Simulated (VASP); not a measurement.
# La2O3 (P-3m1) in VASP: a series of runs

Aim: see how the results for La2O3 move with the level of theory and the settings. Levels: r2SCAN, PBE. Tasks: single point.

Program: VASP 6.6.1. These are calculated values, not measurements. Logs are shortened: lines on timing, memory, paths and dates and some standing lists are left out, and cuts for length are marked.

## Step 1: The cell of the first run

Symmetry: P-3m1, No. 164, trigonal system. The conventional cell has a = 3.974 Å, b = 3.974 Å, c = 6.187 Å, α = 90.00°, β = 90.00°, γ = 120.00°. La (site symmetry 3m) has 7 O at 2.39 to 2.76 Å within 3.2 Å. Within 3.2 Å of O (site symmetry 3m) lie 4 La at 2.39 to 2.46 Å and 6 O at 2.92 to 3.17 Å. O (site symmetry -3m) has 6 La at 2.76 Å and 6 O at 3.17 Å within 3.6 Å.

## Step 2: Single point, r2SCAN (strain +1.0%)

File POSCAR:

```
La2O3
1.0
    3.9744525600      0.0000000000      0.0000000000
   -1.9872262800      3.4419768831      0.0000000000
    0.0000000000      0.0000000000      6.1874894245
La O
2 3
Direct
    0.6666666667      0.3333333333      0.7520181754
    0.3333333333      0.6666666667      0.2479818246
    0.6666666667      0.3333333333      0.3543112581
    0.3333333333      0.6666666667      0.6456887419
    0.0000000000      0.0000000000      0.0000000000
```

File INCAR.step1:

```
SYSTEM = La2O3
  PREC = Accurate
  ENCUT = 880
  ISMEAR = 0
  SIGMA = 0.01
  LREAL = .FALSE.
  LASPH = .TRUE.
  NELM = 300
  NBANDS = 28
  GGA = PE
  ALGO = All
  EDIFF = 1E-5
  LWAVE = .TRUE.
  LCHARG = .FALSE.
  GGA_COMPAT = .FALSE.
  LMAXMIX = 6
  ISEARCH = 1
  KPAR = 4
```

File INCAR.step2:

```
SYSTEM = La2O3
  PREC = Accurate
  ENCUT = 880
  EDIFF = 1E-6
  ISMEAR = 0
  SIGMA = 0.01
  LREAL = .FALSE.
  LASPH = .TRUE.
  NELM = 300
  ALGO = All
  ISIF = 2
  LWAVE = .FALSE.
  LCHARG = .FALSE.
  METAGGA = R2SCAN
  LMIXTAU = .TRUE.
  NBANDS = 28
  ISTART = 1
  GGA_COMPAT = .FALSE.
  LMAXMIX = 6
  ISEARCH = 1
  KPAR = 4
```

File KPOINTS:

```
regular mesh
0
G
  12 12 4
  0 0 0
```

Potentials or basis: VASP PAW PBE potentials, release 64 (La, O).

Started as:

```bash
cat potpaw_PBE.64/La/POTCAR potpaw_PBE.64/O/POTCAR > POTCAR
cp INCAR.step1 INCAR
mpirun -np 4 vasp_std > vasp.out
cp INCAR.step2 INCAR
mpirun -np 4 vasp_std > vasp.out
```

OUTCAR:

```text
SYSTEM = La2O3
   PREC = Accurate
   ENCUT = 880
   EDIFF = 1E-6
   ISMEAR = 0
   LREAL = .FALSE.
   LASPH = .TRUE.
   NELM = 300
   ISIF = 2
   METAGGA = R2SCAN
   ISTART = 1

 ion  position               nearest neighbor table
   1  0.667  0.333  0.752-   4 2.39   4 2.39   4 2.39   3 2.46   5 2.76   5 2.76   5 2.76
   2  0.333  0.667  0.248-   3 2.39   3 2.39   3 2.39   4 2.46   5 2.76   5 2.76   5 2.76
   3  0.667  0.333  0.354-   2 2.39   2 2.39   2 2.39   1 2.46
   4  0.333  0.667  0.646-   1 2.39   1 2.39   1 2.39   2 2.46
   5  0.000  0.000  0.000-   1 2.76   2 2.76   1 2.76   2 2.76   1 2.76   2 2.76

  LATTYP: Found a hexagonal cell.
 ALAT       =     3.9744525600
 C/A-ratio  =     1.5568155189

  Lattice vectors:

 A1 = (   3.9744525600,   0.0000000000,   0.0000000000)
 A2 = (  -1.9872262800,   3.4419768831,   0.0000000000)
 A3 = (   0.0000000000,   0.0000000000,   6.1874894245)

Analysis of symmetry for initial positions (statically):
=====================================================================
 Subroutine PRICEL returns:
 Original cell was already a primitive cell.

 Routine SETGRP: Setting up the symmetry group for a
 hexagonal supercell.

 Subroutine GETGRP returns: Found 12 space group operations
 (whereof 12 operations were pure point group operations)
 out of a pool of 24 trial point group operations.

The static configuration has the point symmetry D_3d.

Analysis of symmetry for dynamics (positions and initial velocities):
=====================================================================
 Subroutine PRICEL returns:
 Original cell was already a primitive cell.

 Routine SETGRP: Setting up the symmetry group for a
 hexagonal supercell.

 Subroutine GETGRP returns: Found 12 space group operations
 (whereof 12 operations were pure point group operations)
 out of a pool of 24 trial point group operations.

The dynamic configuration has the point symmetry D_3d.

 Subroutine INISYM returns: Found 12 space group operations
 (whereof 12 operations are pure point group operations),
 and found     1 'primitive' translations

----------------------------------------------------------------------------------------

                                     Primitive cell

  volume of cell :      84.6447

  direct lattice vectors                    reciprocal lattice vectors
     3.974452560  0.000000000  0.000000000     0.251606979  0.145265357  0.000000000
    -1.987226280  3.441976883  0.000000000     0.000000000  0.290530714  0.000000000
     0.000000000  0.000000000  6.187489424     0.000000000  0.000000000  0.161616438

  length of vectors
     3.974452560  3.974452560  6.187489424     0.290530714  0.290530714  0.161616438

  position of ions in fractional coordinates (direct lattice)
     0.666666667  0.333333333  0.752018175
     0.333333333  0.666666667  0.247981825
     0.666666667  0.333333333  0.354311258
     0.333333333  0.666666667  0.645688742
     0.000000000  0.000000000  0.000000000

  ion indices of the primitive-cell ions
   primitive index   ion index
                 1           1
                 2           2
                 3           3
                 4           4
                 5           5

----------------------------------------------------------------------------------------

 KPOINTS: regular mesh

Automatic generation of k-mesh.
 Grid dimensions read from file:
 generate k-points for:   12   12    4

 Generating k-lattice:

  Cartesian coordinates                     Fractional coordinates (reciprocal lattice)
     0.020967248  0.012105446  0.000000000     0.083333333 -0.000000000  0.000000000
     0.000000000  0.024210893  0.000000000     0.000000000  0.083333333  0.000000000
     0.000000000  0.000000000  0.040404109     0.000000000  0.000000000  0.250000000

  Length of vectors
     0.024210893  0.024210893  0.040404109

  Shift w.r.t. Gamma in fractional coordinates (k-lattice)
     0.000000000  0.000000000  0.000000000

 Subroutine IBZKPT returns following result:
 ===========================================

 Found     69 irreducible k-points:

 Following reciprocal coordinates:
            Coordinates               Weight
  0.000000  0.000000  0.000000      1.000000
  0.083333 -0.000000  0.000000      6.000000
  0.166667 -0.000000  0.000000      6.000000
  0.250000 -0.000000  0.000000      6.000000
  0.333333 -0.000000  0.000000      6.000000
  0.416667 -0.000000  0.000000      6.000000
[... 16 lines left out ...]
  0.166667 -0.000000  0.250000      6.000000
  0.000000  0.166667  0.250000      6.000000
 [... further k-points ...]
   k-points           NKPTS =     69   k-points in BZ     NKDIM =     69   number of bands    NBANDS=     28
   number of dos      NEDOS =    301   number of ions     NIONS =      5
   total plane-waves  NPLWV =  96000
   dimension x,y,z NGX =    40 NGY =   40 NGZ =   60
   dimension x,y,z NGXF=    80 NGYF=   80 NGZF=  120
   ions per type =               2   3
   NGX,Y,Z   is equivalent  to a cutoff of  16.73, 16.73, 16.12 a.u.
   NGXF,Y,Z  is equivalent  to a cutoff of  33.46, 33.46, 32.24 a.u.
 SYSTEM =  La2O3
   PREC   = accura    normal or accurate (medium, high low for compatibility)
   ISTART =      1    job   : 0-new  1-cont  2-samecut
   ICHARG =      0    charge: 1-file 2-atom 10-const
   ISPIN  =      1    spin polarized calculation?
   LNONCOLLINEAR =      F non collinear calculations
   LSORBIT =      F    spin-orbit coupling
   LASPH  =      T    aspherical Exc in radial PAW
   ENCUT  =  880.0 eV  64.68 Ry    8.04 a.u.   9.61  9.61 14.97*2*pi/ulx,y,z
   NELM   =    300;   NELMIN=  2; NELMDL=  0     # of ELM steps
   EDIFF  = 0.1E-05   stopping-criterion for ELM
   LREAL  =      F    real-space projection
   EDIFFG = 0.1E-04   stopping-criterion for IOM
   NSW    =      0    number of steps for IOM
   IBRION =     -1    ionic relax: 0-MD 1-quasi-New 2-CG
   NFREE  =      0    steps in history (QN), initial steepest desc. (CG)
   ISIF   =      2    stress and relaxation
   ISYM   =      2    0-nonsym 1-usesym 2-fastsym
   POTIM  = 0.5000    time-step for ionic-motion
   TEBEG  =    0.0;   TEEND  =   0.0 temperature during run
   PSTRESS=    0.0 pullay stress
   NELECT =      40.0000    total number of electrons
   NUPDOWN=      -1.0000    fix difference up-down
   EMIN   =  10.00;   EMAX   =-10.00  energy-range for DOS
   EFERMI =   0.00;   METHOD = LEGACY
   ISMEAR =     0;   SIGMA  =   0.01  broadening in eV -4-tet -1-fermi 0-gaus
   EFERMI_NEDOS =   21; number of points for ismear=-14 and -15
   IALGO  =     58    algorithm
   IMIX   =      4    mixing-type and parameters
     AMIX     =   0.40;   BMIX     =  1.00
     AMIX_MAG =   1.60;   BMIX_MAG =  1.00
  volume/ion in A,a.u.               =      16.93       114.24
  Fermi-wavevector in a.u.,A,eV,Ry     =   1.275151  2.409686 22.123207  1.626010
  Thomas-Fermi vector in A             =   2.407879
   LORBIT       =      0    0 simple, 1 ext, 2 COOP (PROOUT), +10 PAW based schemes
   METAGGA = R2SCAN    functional components
   LHFCALC =     F    Hartree Fock is set to
   AEXX    =    0.0000 exact exchange contribution
   IVDW    =     0    specifies the selected vdW correction
   LEPSILON=     F    determine dielectric tensor
   LRPA    =     F    only Hartree local field effects (RPA)
 non-spin polarized calculation
 Gauss-broadening in eV      SIGMA  =   0.01
  energy-cutoff  :      880.00
  volume of cell :       84.64
 maximum number of plane-waves:      5069
 NGX is ok and might be reduce to    40

 number of electron      39.9999999 magnetization

 Free energy of the ion-electron system (eV)
  ---------------------------------------------------
  ext. energy  EPLUGINS =         0.00000000
  ---------------------------------------------------
  free energy    TOTEN  =       -96.04627590 eV

  energy without entropy =      -96.04627590  energy(sigma->0) =      -96.04627590

 E-fermi :   5.5125     XC(G=0): -10.9176

 val. band max:        5.4067265949   @ k =   0.5000  -0.0000   0.5000
 cond. band min:       9.5776077352   @ k =   0.3333   0.3333   0.0000
 fundamental gap:      4.1708811403
 Fermi energy:         5.5124858282

 k-point     1 :       0.0000    0.0000    0.0000
  band No.  band energies     occupation
      1     -25.4520      2.00000
      2     -25.2332      2.00000
      3     -12.3235      2.00000
      4     -11.2499      2.00000
      5     -10.6929      2.00000
      6      -8.4620      2.00000
[... 20 lines left out ...]
     27      11.2476      0.00000
     28      11.4663      0.00000

 k-point     2 :       0.0833   -0.0000    0.0000
  band No.  band energies     occupation
      1     -25.4410      2.00000
      2     -25.2285      2.00000
      3     -12.3289      2.00000
      4     -11.3628      2.00000
      5     -10.7696      2.00000
      6      -8.4878      2.00000
[... 20 lines left out ...]
     27      11.3095      0.00000
     28      11.4870      0.00000

 k-point     3 :       0.1667   -0.0000    0.0000
  band No.  band energies     occupation
      1     -25.4100      2.00000
      2     -25.2163      2.00000
      3     -12.3609      2.00000
      4     -11.6423      2.00000
      5     -10.9143      2.00000
      6      -8.5541      2.00000
[... 20 lines left out ...]
     27      11.3793      0.00000
     28      11.4602      0.00000

 k-point     4 :       0.2500   -0.0000    0.0000
  band No.  band energies     occupation
      1     -25.3653      2.00000
      2     -25.2013      2.00000
      3     -12.4445      2.00000
      4     -11.9818      2.00000
      5     -10.9846      2.00000
      6      -8.6378      2.00000
[... 20 lines left out ...]
     27      11.3430      0.00000
     28      11.3977      0.00000

 k-point     5 :       0.3333   -0.0000    0.0000
  band No.  band energies     occupation
      1     -25.3164      2.00000
      2     -25.1898      2.00000
      3     -12.5598      2.00000
      4     -12.2933      2.00000
      5     -10.9383      2.00000
      6      -8.7162      2.00000
[... 20 lines left out ...]
     27      11.3239      0.00000
     28      11.4189      0.00000

 k-point     6 :       0.4167   -0.0000    0.0000
  band No.  band energies     occupation
      1     -25.2753      2.00000
      2     -25.1862      2.00000
      3     -12.6457      2.00000
      4     -12.5176      2.00000
      5     -10.8397      2.00000
      6      -8.9217      2.00000
[... 463 lines left out ...]
      5     -10.8424      2.00000
      6      -8.4667      2.00000
[... 20 lines left out ...]
     27      11.2981      0.00000
     28      11.4620      0.00000

 k-point    22 :       0.0000    0.0833    0.2500
  band No.  band energies     occupation
      1     -25.4119      2.00000
      2     -25.2593      2.00000
      3     -12.2819      2.00000
      4     -11.3717      2.00000
      5     -10.8301      2.00000
      6      -8.4509      2.00000
[... 20 lines left out ...]
     27      11.2485      0.00000
     28      11.4200      0.00000

 k-point    23 :       0.1667   -0.0000    0.2500
  band No.  band energies     occupation
      1     -25.3832      2.00000
      2     -25.2444      2.00000
      3     -12.3461      2.00000
      4     -11.6508      2.00000
      5     -10.9230      2.00000
      6      -8.5294      2.00000
[... 20 lines left out ...]
     27      11.3022      0.00000
     28      11.4690      0.00000

 k-point    24 :       0.0000    0.1667    0.2500
  band No.  band energies     occupation
      1     -25.3834      2.00000
      2     -25.2441      2.00000
      3     -12.3572      2.00000
      4     -11.6770      2.00000
      5     -10.8426      2.00000
      6      -8.5066      2.00000
[... 20 lines left out ...]
     27      11.2705      0.00000
     28      11.4249      0.00000

 [... further k-points ...]

------------------------ aborting loop because EDIFF is reached ----------------------------------------

  FORCE on cell =-STRESS in cart. coord.  units (eV):
  Direction    XX          YY          ZZ          XY          YZ          ZX
  --------------------------------------------------------------------------------------
  -------------------------------------------------------------------------------------
  Total       -2.2658686     -2.2658686     -1.6289142      0.0000000      0.0000000      0.0000000
  in kB      -42.8889657    -42.8889657    -30.8325230      0.0000000      0.0000000      0.0000000
  external PRESSURE =     -38.8701515 kB  Pullay stress =       0.0000000 kB

 VOLUME and BASIS-vectors are now :
 -----------------------------------------------------------------------------
  energy-cutoff  :      880.00
  volume of cell :       84.64
      direct lattice vectors                 reciprocal lattice vectors
     3.974452560  0.000000000  0.000000000     0.251606979  0.145265357  0.000000000
    -1.987226280  3.441976883  0.000000000     0.000000000  0.290530714  0.000000000
     0.000000000  0.000000000  6.187489424     0.000000000  0.000000000  0.161616438

 POSITION                                       TOTAL-FORCE (eV/Angst)
 -----------------------------------------------------------------------------------
      1.98723      1.14733      4.65310        -0.000000      0.000000     -0.029703
     -0.00000      2.29465      1.53438        -0.000000     -0.000000      0.029703
      1.98723      1.14733      2.19230        -0.000000      0.000000     -0.003912
     -0.00000      2.29465      3.99519         0.000000     -0.000000      0.003912
      0.00000      0.00000      0.00000         0.000000      0.000000     -0.000000
 -----------------------------------------------------------------------------------
    total drift:                               -0.000000      0.000000     -0.000000

  FREE ENERGIE OF THE ION-ELECTRON SYSTEM (eV)
  ---------------------------------------------------
  free  energy   TOTEN  =       -96.0462759039 eV

  energy  without entropy=      -96.0462759039  energy(sigma->0) =      -96.04627590
```

Run time: 8.7 min. Hardware: 4 MPI ranks of Intel Xeon 6975P-C (Granite Rapids), shared host; peak memory 0.88 GiB.

What came out:

```yaml
Free_energy: -96.0463 eV
Pressure: -3.9 GPa
Largest_force: 0.030 eV/Å
Band_gap_on_the_k_mesh: 4.17 eV (least direct gap 4.36 eV)
```

Forces on the atoms (eV/Å):
```
La   0.000  0.000 -0.030
La   0.000  0.000  0.030
O    0.000  0.000 -0.004
O    0.000  0.000  0.004
O    0.000  0.000  0.000
```

Caveat: the cell differs from its parent crystal (strain +1.0%); the cell stands under tension; the PAW data sets were made with another functional, which shifts forces and pressure a little; spin-orbit coupling is left out, which moves the levels of the heavy elements.

## Step 3: Single point, PBE (strain +2.0%)

File INCAR:

```
SYSTEM = La2O3
PREC = Accurate ; ENCUT = 520
EDIFF = 1E-6 ; ISMEAR = -1
SIGMA = 0.02 ; LREAL = .False.
LASPH = .True. ; NELM = 100
ALGO = Normal ; ISIF = 2
LWAVE = .False. ; LCHARG = .False.
GGA = PE ; NBANDS = 28
```

File KPOINTS:

```
Automatic mesh
0
Gamma
  12 12 4
  0 0 0
```

File POSCAR:

```
La2O3
1.0
    4.0138035754      0.0000000000      0.0000000000
   -2.0069017877      3.4760558621      0.0000000000
    0.0000000000      0.0000000000      6.2487516960
La O
2 3
Direct
    0.6666666667      0.3333333333      0.7500438859
    0.3333333333      0.6666666667      0.2499561141
    0.6666666667      0.3333333333      0.3550802739
    0.3333333333      0.6666666667      0.6449197261
    0.0000000000      0.0000000000      0.0000000000
```

Potentials or basis: VASP PAW PBE potentials, release 64 (La, O).

Started as:

```bash
cat potpaw_PBE.64/La/POTCAR potpaw_PBE.64/O/POTCAR > POTCAR
mpirun -np 1 vasp_std > vasp.out
```

OUTCAR:

```text
SYSTEM = La2O3
   PREC = Accurate
   ENCUT = 520
   EDIFF = 1E-6
   ISMEAR = -1
   LREAL = .False.
   LASPH = .True.
   NELM = 100
   ISIF = 2
   GGA = PE

 ion  position               nearest neighbor table
   1  0.667  0.333  0.750-   4 2.41   4 2.41   4 2.41   3 2.47   5 2.79   5 2.79   5 2.79
   2  0.333  0.667  0.250-   3 2.41   3 2.41   3 2.41   4 2.47   5 2.79   5 2.79   5 2.79
   3  0.667  0.333  0.355-   2 2.41   2 2.41   2 2.41   1 2.47
   4  0.333  0.667  0.645-   1 2.41   1 2.41   1 2.41   2 2.47
[... 950 lines left out ...]
  -------------------------------------------------------------------------------------
  Total       -3.3590263     -3.3590263     -2.1700745      0.0000000      0.0000000     -0.0000000
  in kB      -61.7288035    -61.7288035    -39.8794442      0.0000000      0.0000000     -0.0000000
  external PRESSURE =     -54.4456837 kB  Pullay stress =       0.0000000 kB

 VOLUME and BASIS-vectors are now :
 -----------------------------------------------------------------------------
  energy-cutoff  :      520.00
  volume of cell :       87.18
      direct lattice vectors                 reciprocal lattice vectors
     4.013803575  0.000000000  0.000000000     0.249140243  0.143841187  0.000000000
    -2.006901788  3.476055862  0.000000000     0.000000000  0.287682373  0.000000000
     0.000000000  0.000000000  6.248751696     0.000000000  0.000000000  0.160031963

 POSITION                                       TOTAL-FORCE (eV/Angst)
 -----------------------------------------------------------------------------------
      2.00690      1.15869      4.68684         0.000000     -0.000000     -0.036012
     -0.00000      2.31737      1.56191        -0.000000      0.000000      0.036012
      2.00690      1.15869      2.21881         0.000000      0.000000     -0.006005
     -0.00000      2.31737      4.02994        -0.000000     -0.000000      0.006005
      0.00000      0.00000      0.00000        -0.000000      0.000000     -0.000000
 -----------------------------------------------------------------------------------
    total drift:                               -0.000000      0.000000      0.000000

  FREE ENERGIE OF THE ION-ELECTRON SYSTEM (eV)
  ---------------------------------------------------
  free  energy   TOTEN  =       -41.7517478368 eV

  energy  without entropy=      -41.7517478368  energy(sigma->0) =      -41.75174784
```

stdout:

```text
POSCAR found type information on POSCAR LaO
 POSCAR found :  2 types and       5 ions
 scaLAPACK will be used
 LDA part: xc-table for (Slater+PW92), standard interpolation
 POSCAR, INCAR and KPOINTS ok, starting setup
 FFT: planning ... GRIDC
 FFT: planning ... GRID_SOFT
 FFT: planning ... GRID
 WAVECAR not read
 entering main loop
```

It took 2 min on 1 thread of Intel Xeon 6975P-C (Granite Rapids), shared host; peak memory 0.3 GiB.

What came out:

```yaml
Free_energy: -41.7517 eV
Pressure: -5.4 GPa
Largest_force: 0.036 eV/Å
Band_gap_on_the_k_mesh: 3.73 eV (least direct gap 3.97 eV)
```

Forces on the atoms (eV/Å):
```
La   0.000  0.000 -0.036
La   0.000  0.000  0.036
O    0.000  0.000 -0.006
O    0.000  0.000  0.006
O    0.000  0.000  0.000
```

Caveat: the cell differs from its parent crystal (strain +2.0%); the cell stands under tension; spin-orbit coupling is left out, which moves the levels of the heavy elements. A k mesh can miss the band edges.
